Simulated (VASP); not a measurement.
# Mo12H in VASP: notebook

Mo12H is run at these levels: PBE; tasks: single point.

Everything below comes from runs of VASP 6.6.1. Logs are shortened: lines on timing, memory, paths and dates and some standing lists are left out, and cuts for length are marked.

### 1 The cell of the first run

The cell holds a slab with vacuum, 13 atoms: a = 5.474 Å, b = 5.474 Å, c = 19.808 Å, α = 90.00°, β = 90.00°, γ = 109.47°.

### 2 Single point, PBE

Input file INCAR:

```
SYSTEM = Mo12H
PREC = Accurate
ENCUT = 520
EDIFF = 1E-6
ISMEAR = 0
SIGMA = 0.1
LREAL = .False.
LASPH = .True.
NELM = 80
ALGO = Normal
ISIF = 2
LWAVE = .False.
LCHARG = .False.
LDIPOL = .True.
IDIPOL = 3
DIPOL = 0.5 0.5 0.324
GGA = PE
NBANDS = 96
```

Input file KPOINTS:

```
regular mesh
0
Gamma
  5 5 1
  0 0 0
```

Input file POSCAR:

```
Mo12H
1.0
    5.4740909337      0.0000000000      0.0000000000
   -1.8246969779      5.1610224267      0.0000000000
    0.0000000000      0.0000000000     19.8082441144
Mo H
12 1
Direct
    0.2500000000      0.2500000000      0.2019361220
    0.2500000000      0.7500000000      0.2019361220
    0.7500000000      0.2500000000      0.2019361220
    0.7500000000      0.7500000000      0.2019361220
    0.0000000000      0.0000000000      0.3106875863
    0.0000000000      0.5000000000      0.3106875863
    0.5000000000      0.0000000000      0.3106875863
    0.5000000000      0.5000000000      0.3106875863
    0.2500000000      0.2500000000      0.4194336493
    0.2500000000      0.7500000000      0.4194336493
    0.7500000000      0.2500000000      0.4194336493
    0.7500000000      0.7500000000      0.4194336493
    0.4166666667      0.5000000000      0.4787683900
```

Potentials or basis: VASP PAW PBE potentials, release 64 (Mo_sv, H).

Launch:

```bash
$ cat potpaw_PBE.64/Mo_sv/POTCAR potpaw_PBE.64/H/POTCAR > POTCAR
$ mpirun -np 1 vasp_std > vasp.out
```

OUTCAR:

```text
SYSTEM = Mo12H
   PREC = Accurate
   ENCUT = 520
   EDIFF = 1E-6
   ISMEAR = 0
   LREAL = .False.
   LASPH = .True.
   NELM = 80
   ISIF = 2
   GGA = PE

 ion  position               nearest neighbor table
   1  0.250  0.250  0.202-   5 2.67   8 2.67   2 2.74   2 2.74   3 2.74   3 2.74   7 3.10   6 3.10
                             4 3.16   4 3.16
   2  0.250  0.750  0.202-   6 2.67   7 2.67   1 2.74   1 2.74   4 2.74   4 2.74   5 3.10   8 3.10
                             3 3.16   3 3.16
   3  0.750  0.250  0.202-   6 2.67   7 2.67   4 2.74   4 2.74   1 2.74   1 2.74   5 3.10   8 3.10
                             2 3.16   2 3.16
   4  0.750  0.750  0.202-   5 2.67   8 2.67   3 2.74   3 2.74   2 2.74   2 2.74   7 3.10   6 3.10
                             1 3.16   1 3.16
   5  0.000  0.000  0.311-   9 2.67  12 2.67   1 2.67   4 2.67   6 2.74   6 2.74   7 2.74   7 2.74
                            11 3.10  10 3.10   3 3.10   2 3.10   8 3.16   8 3.16
   6  0.000  0.500  0.311-  10 2.67  11 2.67   2 2.67   3 2.67   5 2.74   5 2.74   8 2.74   8 2.74
                             9 3.10  12 3.10   1 3.10   4 3.10   7 3.16   7 3.16
   7  0.500  0.000  0.311-  10 2.67  11 2.67   2 2.67   3 2.67   8 2.74   8 2.74   5 2.74   5 2.74
                             9 3.10  12 3.10   1 3.10   4 3.10   6 3.16   6 3.16
   8  0.500  0.500  0.311-   9 2.67  12 2.67   1 2.67   4 2.67   7 2.74   7 2.74   6 2.74   6 2.74
                            11 3.10  10 3.10   3 3.10   2 3.10   5 3.16   5 3.16
   9  0.250  0.250  0.419-  13 1.80   8 2.67   5 2.67  10 2.74  10 2.74  11 2.74  11 2.74   6 3.10
                             7 3.10  12 3.16  12 3.16
  10  0.250  0.750  0.419-   6 2.67   7 2.67   9 2.74   9 2.74  12 2.74  12 2.74   5 3.10   8 3.10
                            11 3.16  11 3.16
  11  0.750  0.250  0.419-   6 2.67   7 2.67  12 2.74  12 2.74   9 2.74   9 2.74   5 3.10   8 3.10
                            10 3.16  10 3.16
  12  0.750  0.750  0.419-   5 2.67   8 2.67  11 2.74  11 2.74  10 2.74  10 2.74   7 3.10   6 3.10
                             9 3.16   9 3.16
  13  0.417  0.500  0.479-   9 1.80

  LATTYP: Found a base centered orthorhombic cell.
 ALAT       =     6.3209357483
 B/A-ratio  =     1.4142135624
 C/A-ratio  =     3.1337518531

  Lattice vectors:

 A1 = (   5.4740909337,   0.0000000000,   0.0000000000)
 A2 = (  -1.8246969779,   5.1610224267,   0.0000000000)
 A3 = (   0.0000000000,   0.0000000000,  19.8082441144)

Analysis of symmetry for initial positions (statically):
=====================================================================
 Subroutine PRICEL returns:
 Original cell was already a primitive cell.

 Routine SETGRP: Setting up the symmetry group for a
 base centered orthorhombic supercell.

 Subroutine GETGRP returns: Found  1 space group operations
 (whereof  1 operations were pure point group operations)
 out of a pool of  8 trial point group operations.

The static configuration has the point symmetry C_1 .

Analysis of symmetry for dynamics (positions and initial velocities):
=====================================================================
 Subroutine PRICEL returns:
 Original cell was already a primitive cell.
[... 151 lines left out ...]
  energy-cutoff  :      520.00
  volume of cell :      559.62
 maximum number of plane-waves:     15102
 NGX is ok and might be reduce to    42

 dipolmoment           0.000000      0.000000     -0.001437 electrons x Angstroem

 number of electron     168.9999986 magnetization

 dipolmoment           0.000000      0.000000      0.009052 electrons x Angstroem

 Free energy of the ion-electron system (eV)
  ---------------------------------------------------
  ext. energy  EPLUGINS =         0.00000000
  ---------------------------------------------------
  free energy    TOTEN  =      -125.04328113 eV

  energy without entropy =     -124.98893807  energy(sigma->0) =     -125.01610960

 E-fermi :   1.2373     XC(G=0):  -5.5577

 val. band max:        1.2358420732   @ k =   0.2000  -0.4000   0.0000
 cond. band min:       1.2523178194   @ k =  -0.4000   0.2000   0.0000
 fundamental gap:      0.0164757462
 Fermi energy:         1.2372969776

 k-point     1 :       0.0000    0.0000    0.0000
  band No.  band energies     occupation
      1     -60.0216      2.00000
      2     -59.8422      2.00000
      3     -59.8388      2.00000
      4     -59.7790      2.00000
      5     -59.7629      2.00000
      6     -59.6969      2.00000
[... 1276 lines left out ...]
     95       2.0795      0.00000
     96       2.1316      0.00000

------------------------ aborting loop because EDIFF is reached ----------------------------------------

 vacuum level on the upper side and lower side of the slab       (xc-potential included)        -0.094        -0.159

  FORCE on cell =-STRESS in cart. coord.  units (eV):
  Direction    XX          YY          ZZ          XY          YZ          ZX
  --------------------------------------------------------------------------------------
  -------------------------------------------------------------------------------------
  Total      -10.3502508     -9.8507714      1.5136796      0.3846650      1.3505179      0.3182536
  in kB      -29.6324609    -28.2024664      4.3336197      1.1012844      3.8664927      0.9111506
  external PRESSURE =     -17.8337692 kB  Pullay stress =       0.0000000 kB

 VOLUME and BASIS-vectors are now :
 -----------------------------------------------------------------------------
  energy-cutoff  :      520.00
  volume of cell :      559.62
      direct lattice vectors                 reciprocal lattice vectors
     5.474090934  0.000000000  0.000000000     0.182678734  0.064586686  0.000000000
    -1.824696978  5.161022427  0.000000000     0.000000000  0.193760057  0.000000000
     0.000000000  0.000000000 19.808244114     0.000000000  0.000000000  0.050484030

 POSITION                                       TOTAL-FORCE (eV/Angst)
 -----------------------------------------------------------------------------------
      0.91235      1.29026      4.00000        -0.005210     -0.044171     -0.038203
      0.00000      3.87077      4.00000        -0.073345      0.032355     -0.019456
      3.64939      1.29026      4.00000         0.028708     -0.046321     -0.017683
      2.73705      3.87077      4.00000         0.075959      0.106516      0.013492
      0.00000      0.00000      6.15418        -0.069738     -0.146345     -0.488339
     -0.91235      2.58051      6.15418        -0.015343      0.022543     -0.011653
      2.73705      0.00000      6.15418        -0.056477      0.002873     -0.041085
      1.82470      2.58051      6.15418         0.015803      0.000847     -0.073246
      0.91235      1.29026      8.30824        -0.235620     -0.775586     -0.025074
      0.00000      3.87077      8.30824         0.043793     -0.204355      0.422870
      3.64939      1.29026      8.30824         0.038096     -0.009407      0.028538
      2.73705      3.87077      8.30824         0.117376     -0.044995      0.241494
      1.36852      2.58051      9.48356         0.136000      1.106044      0.008347
 -----------------------------------------------------------------------------------
    total drift:                                0.000005      0.000010      0.000768

  FREE ENERGIE OF THE ION-ELECTRON SYSTEM (eV)
  ---------------------------------------------------
  free  energy   TOTEN  =      -125.0432811343 eV

  energy  without entropy=     -124.9889380717  energy(sigma->0) =     -125.01610960

 vacuum level on the upper side and lower side of the slab         5.857         5.768
```

Wall time 40 min (1 thread of Intel Xeon Platinum 8488C (Sapphire Rapids), shared host); peak memory 0.83 GiB.

Results:

```yaml
Free_energy: -125.0433 eV
Largest_force: 1.114 eV/Å
Band_gap_on_the_k_mesh: zero (an odd number of electrons rules out a gap without spin polarisation)
```

Forces in eV/Å, atoms in the order of the input:
```
Mo  -0.005 -0.044 -0.038
Mo  -0.073  0.032 -0.019
Mo   0.029 -0.046 -0.018
Mo   0.076  0.107  0.013
Mo  -0.070 -0.146 -0.488
Mo  -0.015  0.023 -0.012
Mo  -0.056  0.003 -0.041
Mo   0.016  0.001 -0.073
Mo  -0.236 -0.776 -0.025
Mo   0.044 -0.204  0.423
Mo   0.038 -0.009  0.029
Mo   0.117 -0.045  0.241
H    0.136  1.106  0.008
```

### 3 Single point, PBE

Input file INCAR:

```
PREC = Accurate ; ENCUT = 520
EDIFF = 1E-6 ; ISMEAR = 0
SIGMA = 0.1 ; LREAL = F
LASPH = T ; NELM = 80
ALGO = Normal ; ISIF = 2
LWAVE = F ; LCHARG = F
LDIPOL = T ; IDIPOL = 3
DIPOL = 0.5 0.5 0.325 ; GGA = PE
NBANDS = 96
```

Input file KPOINTS:

```
regular mesh
0
Gamma
  5 5 1
```

Edit POSCAR of step 2 so:

```diff
@@ -20,2 +20,2 @@
     0.7500000000      0.7500000000      0.4194336493
-    0.4166666667      0.5000000000      0.4787683900
+    0.3333333333      0.4166666667      0.4971582982
```

Potentials or basis: VASP PAW PBE potentials, release 64 (Mo_sv, H).

Launch:

```bash
$ cat potpaw_PBE.64/Mo_sv/POTCAR potpaw_PBE.64/H/POTCAR > POTCAR
$ mpirun -np 1 vasp_std > vasp.out
```

Wall time 51 min (1 thread of Intel Xeon Platinum 8488C (Sapphire Rapids), shared host); peak memory 0.84 GiB.

Results (log left out):

```yaml
Free_energy: -124.5853 eV
Largest_force: 0.819 eV/Å
Band_gap_on_the_k_mesh: zero (an odd number of electrons rules out a gap without spin polarisation)
```

Forces in eV/Å, atoms in the order of the input:
```
Mo   0.022  0.007  0.010
Mo  -0.078 -0.010 -0.044
Mo   0.005 -0.076 -0.032
Mo   0.084  0.181  0.157
Mo  -0.142 -0.396 -0.616
Mo   0.016  0.003  0.033
Mo  -0.033 -0.009 -0.065
Mo   0.093  0.044 -0.103
Mo   0.102 -0.408  0.241
Mo   0.013 -0.221  0.582
Mo  -0.021  0.110  0.062
Mo   0.106 -0.027 -0.232
H   -0.166  0.802  0.006
```

Levels at points of the mesh, in eV from the Fermi level:
```
           k point  band 82  band 83  band 84  band 85  band 86  band 87  band 88  band 89
(0.00, 0.00, 0.00)     0.24     0.61     0.95     1.26     1.27     1.30     1.31     1.43
```
